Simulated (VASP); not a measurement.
# ScRu3 (P4/mmm) in VASP: further runs

Runs on ScRu3. Level: PBE. Tasks: single point.

Everything below comes from runs of VASP 6.6.1. Logs are shortened: lines on timing, memory, paths and dates and some standing lists are left out, and cuts for length are marked.

## 1. The cell of the first run

Symmetry: P4/mmm, No. 123, tetragonal system. The conventional cell has a = 3.781 Å, b = 3.781 Å, c = 3.938 Å, α = 90.00°, β = 90.00°, γ = 90.00°. Ru (site symmetry 4/mmm) has 4 Sc at 2.67 Å and 8 Ru at 2.73 Å within 3.5 Å. Within 3.5 Å of Ru (site symmetry mmm) lie 8 Ru at 2.67 to 2.73 Å and 4 Sc at 2.73 Å. Within 3.5 Å of Sc (site symmetry 4/mmm) lie 12 Ru at 2.67 to 2.73 Å.

## 2. Single point, PBE

INCAR

```
SYSTEM = ScRu3
  PREC = Accurate
  ENCUT = 520
  EDIFF = 1E-7
  ISMEAR = -1
  SIGMA = 0.05
  LREAL = .FALSE.
  LASPH = .TRUE.
  NELM = 100
  ALGO = Normal
  ISIF = 2
  LWAVE = .FALSE.
  LCHARG = .FALSE.
  GGA = PE
  NBANDS = 34
```

KPOINTS

```
Automatic mesh
0
G
  6 6 6
  0 0 0
```

POSCAR

```
ScRu3
1.0
    3.7808995200      0.0000000000      0.0000000000
    0.0000000000      3.7808995200      0.0000000000
    0.0000000000      0.0000000000      3.9384370000
Ru Sc
3 1
Direct
    0.5000000000      0.5000000000      0.0000000000
    0.5000000000      0.0000000000      0.5000000000
    0.0000000000      0.5000000000      0.5000000000
    0.0000000000      0.0000000000      0.0000000000
```

Potentials or basis: VASP PAW PBE potentials, release 64 (Ru_pv, Sc_sv).

Launch:

```bash
cat potpaw_PBE.64/Ru_pv/POTCAR potpaw_PBE.64/Sc_sv/POTCAR > POTCAR
mpirun -np 1 vasp_std > vasp.out
```

OUTCAR:

```text
SYSTEM = ScRu3
   PREC = Accurate
   ENCUT = 520
   EDIFF = 1E-7
   ISMEAR = -1
   LREAL = .FALSE.
   LASPH = .TRUE.
   NELM = 100
   ISIF = 2
   GGA = PE

 ion  position               nearest neighbor table
   1  0.500  0.500  0.000-   4 2.67   4 2.67   4 2.67   4 2.67   3 2.73   2 2.73   3 2.73   2 2.73
                             3 2.73   2 2.73   3 2.73   2 2.73
   2  0.500  0.000  0.500-   3 2.67   3 2.67   3 2.67   3 2.67   4 2.73   1 2.73   1 2.73   1 2.73
                             4 2.73   4 2.73   4 2.73   1 2.73
   3  0.000  0.500  0.500-   2 2.67   2 2.67   2 2.67   2 2.67   4 2.73   1 2.73   4 2.73   4 2.73
                             1 2.73   4 2.73   1 2.73   1 2.73
   4  0.000  0.000  0.000-   1 2.67   1 2.67   1 2.67   1 2.67   3 2.73   2 2.73   3 2.73   3 2.73
                             3 2.73   2 2.73   2 2.73   2 2.73

  LATTYP: Found a simple tetragonal cell.
 ALAT       =     3.7808995200
 C/A-ratio  =     1.0416666667

  Lattice vectors:

 A1 = (   3.7808995200,   0.0000000000,   0.0000000000)
 A2 = (   0.0000000000,   3.7808995200,   0.0000000000)
 A3 = (   0.0000000000,   0.0000000000,   3.9384370000)

Analysis of symmetry for initial positions (statically):
=====================================================================
 Subroutine PRICEL returns:
 Original cell was already a primitive cell.

 Routine SETGRP: Setting up the symmetry group for a
 simple tetragonal supercell.

 Subroutine GETGRP returns: Found 16 space group operations
 (whereof 16 operations were pure point group operations)
 out of a pool of 16 trial point group operations.

The static configuration has the point symmetry D_4h.

Analysis of symmetry for dynamics (positions and initial velocities):
=====================================================================
 Subroutine PRICEL returns:
 Original cell was already a primitive cell.

 Routine SETGRP: Setting up the symmetry group for a
 simple tetragonal supercell.

 Subroutine GETGRP returns: Found 16 space group operations
 (whereof 16 operations were pure point group operations)
 out of a pool of 16 trial point group operations.

The dynamic configuration has the point symmetry D_4h.

 Subroutine INISYM returns: Found 16 space group operations
 (whereof 16 operations are pure point group operations),
 and found     1 'primitive' translations

----------------------------------------------------------------------------------------

                                     Primitive cell

  volume of cell :      56.3007

  direct lattice vectors                    reciprocal lattice vectors
     3.780899520  0.000000000  0.000000000     0.264487325  0.000000000  0.000000000
     0.000000000  3.780899520  0.000000000     0.000000000  0.264487325  0.000000000
     0.000000000  0.000000000  3.938437000     0.000000000  0.000000000  0.253907832

  length of vectors
     3.780899520  3.780899520  3.938437000     0.264487325  0.264487325  0.253907832

  position of ions in fractional coordinates (direct lattice)
     0.500000000  0.500000000  0.000000000
     0.500000000  0.000000000  0.500000000
     0.000000000  0.500000000  0.500000000
     0.000000000  0.000000000  0.000000000

  ion indices of the primitive-cell ions
   primitive index   ion index
                 1           1
                 2           2
                 3           3
                 4           4

----------------------------------------------------------------------------------------

 KPOINTS: Automatic mesh

Automatic generation of k-mesh.
 Grid dimensions read from file:
 generate k-points for:    6    6    6

 Generating k-lattice:

  Cartesian coordinates                     Fractional coordinates (reciprocal lattice)
     0.044081221  0.000000000  0.000000000     0.166666667  0.000000000  0.000000000
     0.000000000  0.044081221  0.000000000     0.000000000  0.166666667  0.000000000
     0.000000000  0.000000000  0.042317972     0.000000000  0.000000000  0.166666667

  Length of vectors
     0.044081221  0.044081221  0.042317972

[... 43 lines left out ...]
 non-spin polarized calculation
  energy-cutoff  :      520.00
  volume of cell :       56.30
 maximum number of plane-waves:      1530
   NGX = 15   NGY = 15   NGZ = 15

 number of electron      53.0000019 magnetization

 Free energy of the ion-electron system (eV)
  ---------------------------------------------------
  ext. energy  EPLUGINS =         0.00000000
  ---------------------------------------------------
  free energy    TOTEN  =       -33.81423176 eV

  energy without entropy =      -33.77421611  energy(sigma->0) =      -33.79422394

 E-fermi :  10.7120     XC(G=0): -13.4891

 val. band max:       10.7107531651   @ k =   0.1667   0.1667   0.1667
 cond. band min:      10.7405390019   @ k =   0.5000   0.1667   0.1667
 fundamental gap:      0.0297858368
 Fermi energy:        10.7119633733

 k-point     1 :       0.0000    0.0000    0.0000
  band No.  band energies     occupation
      1     -37.1733      2.00000
      2     -31.9442      2.00000
      3     -31.9442      2.00000
      4     -31.9206      2.00000
      5     -31.4834      2.00000
      6     -31.4567      2.00000
[... 26 lines left out ...]
     33      15.5048      0.00000
     34      15.6513      0.00000

 k-point     2 :       0.1667    0.0000    0.0000
  band No.  band energies     occupation
      1     -37.1756      2.00000
      2     -31.9145      2.00000
      3     -31.9024      2.00000
      4     -31.8957      2.00000
      5     -31.4930      2.00000
      6     -31.4687      2.00000
[... 26 lines left out ...]
     33      15.2959      0.00000
     34      15.5950      0.00000

 k-point     3 :       0.3333    0.0000    0.0000
  band No.  band energies     occupation
      1     -37.1802      2.00000
      2     -31.8406      2.00000
      3     -31.8357      2.00000
      4     -31.7889      2.00000
      5     -31.5246      2.00000
      6     -31.5124      2.00000
[... 26 lines left out ...]
     33      14.8260      0.00000
     34      14.9792      0.00000
[... 704 lines left out ...]
 k-point    23 :       0.3333    0.0000    0.3333
  band No.  band energies     occupation
      1     -37.1815      2.00000
      2     -31.8929      2.00000
      3     -31.7723      2.00000
      4     -31.6953      2.00000
      5     -31.6372      2.00000
      6     -31.5102      2.00000
[... 26 lines left out ...]
     33      14.4721      0.00000
     34      14.8210      0.00000

 k-point    24 :       0.5000    0.0000    0.3333
  band No.  band energies     occupation
      1     -37.1820      2.00000
      2     -31.8793      2.00000
      3     -31.7369      2.00000
      4     -31.7028      2.00000
      5     -31.5796      2.00000
      6     -31.5657      2.00000
[... 26 lines left out ...]
     33      14.6574      0.00000
     34      14.7760      0.00000

 [... further k-points ...]

------------------------ aborting loop because EDIFF is reached ----------------------------------------

  FORCE on cell =-STRESS in cart. coord.  units (eV):
  Direction    XX          YY          ZZ          XY          YZ          ZX
  --------------------------------------------------------------------------------------
  -------------------------------------------------------------------------------------
  Total        6.9226371      6.9226371      4.6508079      0.0000000      0.0000000     -0.0000000
  in kB      197.0007925    197.0007925    132.3502619      0.0000000      0.0000000     -0.0000000
  external PRESSURE =     175.4506156 kB  Pullay stress =       0.0000000 kB

 VOLUME and BASIS-vectors are now :
 -----------------------------------------------------------------------------
  energy-cutoff  :      520.00
  volume of cell :       56.30
      direct lattice vectors                 reciprocal lattice vectors
     3.780899520  0.000000000  0.000000000     0.264487325  0.000000000  0.000000000
     0.000000000  3.780899520  0.000000000     0.000000000  0.264487325  0.000000000
     0.000000000  0.000000000  3.938437000     0.000000000  0.000000000  0.253907832

 POSITION                                       TOTAL-FORCE (eV/Angst)
 -----------------------------------------------------------------------------------
      1.89045      1.89045      0.00000         0.000000      0.000000      0.000000
      1.89045      0.00000      1.96922         0.000000      0.000000      0.000000
      0.00000      1.89045      1.96922         0.000000      0.000000      0.000000
      0.00000      0.00000      0.00000         0.000000      0.000000      0.000000
 -----------------------------------------------------------------------------------
    total drift:                                0.000000      0.000000      0.000000

  FREE ENERGIE OF THE ION-ELECTRON SYSTEM (eV)
  ---------------------------------------------------
  free  energy   TOTEN  =       -33.8142317636 eV

  energy  without entropy=      -33.7742161100  energy(sigma->0) =      -33.79422394
```

Run time: 1.9 min. Hardware: 1 thread of Intel Xeon Platinum 8375C at 2.90GHz (Ice Lake), shared host; peak memory 0.2 GiB.

What came out:

| Property | Result |
| --- | --- |
| Free energy | -33.8142 eV |
| Pressure | 17.5 GPa |
| Band gap on the k mesh | zero (an odd number of electrons rules out a gap without spin polarisation) |

Levels at points of the mesh, in eV from the Fermi level:
| k point | band 24 | band 25 | band 26 | band 27 | band 28 | band 29 | band 30 | band 31 |
| --- | --- | --- | --- | --- | --- | --- | --- | --- |
| (0.00, 0.00, 0.00) | 0.52 | 1.00 | 2.04 | 2.45 | 2.45 | 2.79 | 3.75 | 4.62 |
| (0.50, 0.00, 0.00) | -0.70 | -0.52 | -0.29 | -0.22 | -0.04 | 0.98 | 2.45 | 2.75 |
| (0.50, 0.50, 0.00) | -1.57 | -0.76 | -0.76 | -0.73 | -0.14 | 0.24 | 0.33 | 3.48 |
| (0.00, 0.00, 0.50) | -1.16 | -0.84 | -0.17 | -0.09 | -0.09 | 1.25 | 2.79 | 3.00 |
| (0.50, 0.00, 0.50) | -1.71 | -0.85 | -0.83 | -0.78 | -0.18 | 0.07 | 0.18 | 3.36 |
| (0.50, 0.50, 0.50) | -0.81 | -0.34 | 1.16 | 1.84 | 1.90 | 1.90 | 1.96 | 2.13 |

Caveat: the stress differs along the axes, from 13 to 20 GPa.

## 3. Single point, PBE

This run uses another cell than the first one, of 14.67 Å³/atom.

INCAR

```
  ALGO = Fast
  EDIFF = 1E-6
  ENCUT = 520
  GGA = PE
  ISIF = 2
  ISMEAR = -1
  LASPH = True
  LCHARG = False
  LREAL = False
  LWAVE = False
  NBANDS = 34
  NELM = 80
  PREC = Accurate
  SIGMA = 0.05
```

KPOINTS

```
k-points
0
Gamma
  6 6 6
```

POSCAR: that of step 2 with these lines changed.

```diff
@@ -2,4 +2,4 @@
 1.0
-    3.7808995200      0.0000000000      0.0000000000
-    0.0000000000      3.7808995200      0.0000000000
+    3.8596682600      0.0000000000      0.0000000000
+    0.0000000000      3.8596682600      0.0000000000
     0.0000000000      0.0000000000      3.9384370000
```

Potentials or basis: VASP PAW PBE potentials, release 64 (Ru_pv, Sc_sv).

Launch:

```bash
cat potpaw_PBE.64/Ru_pv/POTCAR potpaw_PBE.64/Sc_sv/POTCAR > POTCAR
mpirun -np 1 vasp_std > vasp.out
```

It took 2.4 min on 1 thread of Intel Xeon Platinum 8375C at 2.90GHz (Ice Lake), shared host; peak memory 0.2 GiB.

The run converged. Its results:

```
Free energy            : -34.0161 eV
Pressure               : 6.8 GPa
Band gap on the k mesh : zero (an odd number of electrons rules out a gap without spin polarisation)
```

Stress tensor (GPa, compression positive):
```
7.78 0.00 0.00
0.00 7.78 0.00
0.00 0.00 4.92
```

Levels at points of the mesh, in eV from the Fermi level:
```csv
k point,band 23,band 24,band 25,band 26,band 27,band 28,band 29,band 30,band 31,band 32
"(0.00, 0.00, 0.00)",-1.08,0.62,0.84,1.93,2.36,2.36,2.52,3.84,4.26,4.26
"(0.50, 0.00, 0.00)",-2.00,-0.76,-0.54,-0.23,-0.19,-0.05,0.98,2.36,2.73,2.75
"(0.50, 0.50, 0.00)",-2.07,-1.52,-0.72,-0.72,-0.72,-0.11,0.19,0.27,3.35,3.35
"(0.00, 0.00, 0.50)",-2.01,-0.98,-0.69,-0.13,-0.13,-0.11,1.10,2.52,2.85,2.85
"(0.50, 0.00, 0.50)",-1.99,-1.57,-0.78,-0.77,-0.75,-0.13,0.11,0.20,3.29,3.32
"(0.50, 0.50, 0.50)",-1.23,-0.63,-0.41,1.12,1.73,1.76,1.76,1.90,1.98,1.98
```

Caveat: the cell stands under pressure.

## 4. Single point, PBE

This run uses another cell than the first one, of 14.97 Å³/atom.

INCAR

```
SYSTEM = ScRu3
ALGO     = Normal         ! electronic algorithm
EDIFF    = 1E-6           ! SCF threshold, eV
ENCUT    = 520            ! plane-wave cutoff, eV
GGA      = PE             ! functional
ISIF     = 2              ! what is computed and relaxed
ISMEAR   = -1             ! smearing method
LASPH    = .True.         ! aspherical terms in the spheres
LCHARG   = .False.        ! write CHGCAR
LREAL    = .False.        ! projectors in reciprocal space
LWAVE    = .False.        ! write WAVECAR
NBANDS   = 34             ! bands
NELM     = 100            ! most SCF steps
PREC     = Accurate       ! precision mode
SIGMA    = 0.05           ! smearing width, eV
```

KPOINTS

```
k-points
0
Gamma
  6 6 6
  0 0 0
```

POSCAR: that of step 3 with these lines changed.

```diff
@@ -2,4 +2,4 @@
 1.0
-    3.8596682600      0.0000000000      0.0000000000
-    0.0000000000      3.8596682600      0.0000000000
+    3.8990526300      0.0000000000      0.0000000000
+    0.0000000000      3.8990526300      0.0000000000
     0.0000000000      0.0000000000      3.9384370000
```

Launch:

```bash
cat potpaw_PBE.64/Ru_pv/POTCAR potpaw_PBE.64/Sc_sv/POTCAR > POTCAR
mpirun -np 1 vasp_std > vasp.out
```

Wall time 1.7 min (1 thread of Intel Xeon Platinum 8375C at 2.90GHz (Ice Lake), shared host); peak memory 0.21 GiB.

The run converged. Its results:

| Property | Result |
| --- | --- |
| Free energy | -34.0558 eV |
| Pressure | 2.2 GPa |
| Band gap on the k mesh | zero (an odd number of electrons rules out a gap without spin polarisation) |

Stress tensor (GPa, compression positive):
```
2.68 0.00 0.00
0.00 2.68 0.00
0.00 0.00 1.36
```

Levels at points of the mesh, in eV from the Fermi level:
```
           k point  band 23  band 24  band 25  band 26  band 27  band 28  band 29  band 30  band 31  band 32
(0.00, 0.00, 0.00)    -1.07     0.66     0.76     1.87     2.31     2.31     2.39     3.89     4.09     4.09
(0.50, 0.00, 0.00)    -1.96    -0.79    -0.55    -0.20    -0.18    -0.06     0.97     2.32     2.71     2.72
(0.50, 0.50, 0.00)    -1.99    -1.49    -0.72    -0.71    -0.71    -0.10     0.16     0.24     3.28     3.28
(0.00, 0.00, 0.50)    -1.96    -0.90    -0.62    -0.15    -0.15    -0.09     1.02     2.39     2.77     2.77
(0.50, 0.00, 0.50)    -1.94    -1.51    -0.75    -0.74    -0.73    -0.11     0.13     0.21     3.25     3.27
(0.50, 0.50, 0.50)    -1.21    -0.55    -0.45     1.10     1.68     1.69     1.69     1.87     1.91     1.91
```

## 5. Single point, PBE

This run uses another cell than the first one, of 15.58 Å³/atom.

INCAR

```
PREC = Accurate
ENCUT = 520
EDIFF = 1E-7
ISMEAR = -1
SIGMA = 0.05
LREAL = F
LASPH = T
NELM = 60
ALGO = Fast
ISIF = 2
LWAVE = F
LCHARG = F
GGA = PE
NBANDS = 34
```

KPOINTS

```
regular mesh
0
Gamma
  6 6 6
```

POSCAR: that of step 4 with these lines changed.

```diff
@@ -2,4 +2,4 @@
 1.0
-    3.8990526300      0.0000000000      0.0000000000
-    0.0000000000      3.8990526300      0.0000000000
+    3.9778213700      0.0000000000      0.0000000000
+    0.0000000000      3.9778213700      0.0000000000
     0.0000000000      0.0000000000      3.9384370000
```

Launch:

```bash
cat potpaw_PBE.64/Ru_pv/POTCAR potpaw_PBE.64/Sc_sv/POTCAR > POTCAR
mpirun -np 1 vasp_std > vasp.out
```

Run time: 2.5 min. Hardware: 1 thread of Intel Xeon Platinum 8375C at 2.90GHz (Ice Lake), shared host; peak memory 0.21 GiB.

The run converged. Its results:

| Item | Value |
| --- | --- |
| Free energy | -34.0301 eV |
| Pressure | -5.6 GPa |
| Band gap on the k mesh | zero (an odd number of electrons rules out a gap without spin polarisation) |

Stress tensor (GPa, compression positive):
```
-5.93  0.00  0.00
 0.00 -5.93  0.00
 0.00  0.00 -4.84
```

Levels at points of the mesh, in eV from the Fermi level:
| k point | band 23 | band 24 | band 25 | band 26 | band 27 | band 28 | band 29 | band 30 | band 31 | band 32 |
| --- | --- | --- | --- | --- | --- | --- | --- | --- | --- | --- |
| (0.00, 0.00, 0.00) | -0.98 | 0.61 | 0.71 | 1.75 | 2.14 | 2.21 | 2.21 | 3.78 | 3.78 | 3.98 |
| (0.50, 0.00, 0.00) | -1.85 | -0.85 | -0.57 | -0.17 | -0.15 | -0.07 | 0.94 | 2.21 | 2.66 | 2.67 |
| (0.50, 0.50, 0.00) | -1.83 | -1.44 | -0.72 | -0.70 | -0.70 | -0.08 | 0.11 | 0.18 | 3.15 | 3.16 |
| (0.00, 0.00, 0.50) | -1.89 | -0.75 | -0.50 | -0.20 | -0.20 | -0.04 | 0.89 | 2.14 | 2.61 | 2.61 |
| (0.50, 0.00, 0.50) | -1.86 | -1.42 | -0.68 | -0.68 | -0.67 | -0.07 | 0.14 | 0.21 | 3.16 | 3.17 |
| (0.50, 0.50, 0.50) | -1.13 | -0.51 | -0.42 | 1.07 | 1.57 | 1.57 | 1.58 | 1.76 | 1.76 | 1.80 |

Caveat: the cell stands under tension.

## 6. Single point, PBE

This run uses another cell than the first one, of 15.89 Å³/atom.

INCAR

```
PREC = Accurate
ENCUT = 520
EDIFF = 1E-6
ISMEAR = -1
SIGMA = 0.05
LREAL = False
LASPH = True
NELM = 100
ALGO = Normal
ISIF = 2
LWAVE = False
LCHARG = False
GGA = PE
NBANDS = 34
```

KPOINTS is that of step 5.

POSCAR: that of step 5 with these lines changed.

```diff
@@ -2,4 +2,4 @@
 1.0
-    3.9778213700      0.0000000000      0.0000000000
-    0.0000000000      3.9778213700      0.0000000000
+    4.0172057400      0.0000000000      0.0000000000
+    0.0000000000      4.0172057400      0.0000000000
     0.0000000000      0.0000000000      3.9384370000
```

Potentials or basis: VASP PAW PBE potentials, release 64 (Ru_pv, Sc_sv).

Launch:

```bash
cat potpaw_PBE.64/Ru_pv/POTCAR potpaw_PBE.64/Sc_sv/POTCAR > POTCAR
mpirun -np 1 vasp_std > vasp.out
```

Run time: 1.9 min. Hardware: 1 thread of Intel Xeon Platinum 8375C at 2.90GHz (Ice Lake), shared host; peak memory 0.21 GiB.

Results (log left out):

* Free energy: -33.9708 eV
* Pressure: -8.9 GPa
* Band gap on the k mesh: zero (an odd number of electrons rules out a gap without spin polarisation)

Stress tensor (GPa, compression positive):
```
-9.55  0.00  0.00
 0.00 -9.55  0.00
 0.00  0.00 -7.59
```

Levels at points of the mesh, in eV from the Fermi level:
```csv
k point,band 23,band 24,band 25,band 26,band 27,band 28,band 29,band 30,band 31,band 32
"(0.00, 0.00, 0.00)",-0.91,0.54,0.72,1.69,2.03,2.15,2.15,3.63,3.63,4.02
"(0.50, 0.00, 0.00)",-1.77,-0.87,-0.58,-0.17,-0.14,-0.08,0.91,2.16,2.63,2.64
"(0.50, 0.50, 0.00)",-1.76,-1.41,-0.72,-0.69,-0.69,-0.07,0.08,0.15,3.08,3.08
"(0.00, 0.00, 0.50)",-1.85,-0.68,-0.44,-0.22,-0.22,-0.02,0.82,2.03,2.54,2.54
"(0.50, 0.00, 0.50)",-1.82,-1.39,-0.66,-0.64,-0.64,-0.06,0.15,0.21,3.10,3.13
"(0.50, 0.50, 0.50)",-1.08,-0.55,-0.36,1.06,1.52,1.52,1.54,1.69,1.69,1.77
```

Caveat: the cell stands under tension.

## 7. Summary

| cell | gap on the mesh (eV) | pressure (GPa) |
| --- | --- | --- |
| a = 3.781, b = 3.781, c = 3.938 Å, 4 atoms | none | 17.5 |
| a = 3.860, b = 3.860, c = 3.938 Å, 4 atoms | none | 6.8 |
| a = 3.899, b = 3.899, c = 3.938 Å, 4 atoms | none | 2.2 |
| a = 3.978, b = 3.978, c = 3.938 Å, 4 atoms | none | -5.6 |
| a = 4.017, b = 4.017, c = 3.938 Å, 4 atoms | none | -8.9 |

Alike in all rows: task single point; level PBE; potentials or basis VASP PAW PBE potentials, release 64 (Ru_pv, Sc_sv); no spin polarisation; k mesh 6 × 6 × 6; cutoff (eV) 520; smearing fermi-dirac 0.05 eV.

Caveats: the cell stands under tension (at least some runs); the stress differs along the axes, from 13 to 20 GPa (at least some runs); the cell stands under pressure (at least some runs).

Total energies depend on the potentials used, so only differences within one code and one set of settings carry meaning.

The gap in the log of VASP goes by the Fermi energy; the results here count the filled bands.